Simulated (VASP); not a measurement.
GaP, 2 atoms in the cell. Symmetry: F-43m, No. 216, cubic system. Conventional cell: a = 5.391 Å, b = 5.391 Å, c = 5.391 Å, α = 90.00°, β = 90.00°, γ = 90.00°. Within 3.1 Å of Ga (site symmetry -43m) lie 4 P at 2.33 Å. Within 3.1 Å of P (site symmetry -43m) lie 4 Ga at 2.33 Å. 

| Property | Result |
| --- | --- |
| Program | VASP 6.6.1 |
| Task | single point |
| Functional | LDA |
| Potentials or basis | VASP PAW LDA potentials, release 64 (Ga_d, P) |
| Cutoff | 500 eV |
| k mesh | 8 × 8 × 8 |
| Occupations | gaussian, width 0.02 eV |
| Spin | no spin polarisation |
| Dipole correction | no |
| Further INCAR settings | ALGO = Normal; EDIFF = 1e-06; NBANDS = 16 |

Potentials or basis: VASP PAW LDA potentials, release 64 (Ga_d, P).

Command:

```console
$ cat potpaw_LDA.64/Ga_d/POTCAR potpaw_LDA.64/P/POTCAR > POTCAR
$ mpirun -np 1 vasp_std > vasp.out
```

Hardware: 1 thread of Intel Xeon 8481C (shared host).

**Question.** Estimate the wall time of this run.

**Answer.** Run time: 12 s on 1 thread of Intel Xeon 8481C, on a shared host, peak memory 0.14 GiB. Counts: scf iterations 12, k points 29.
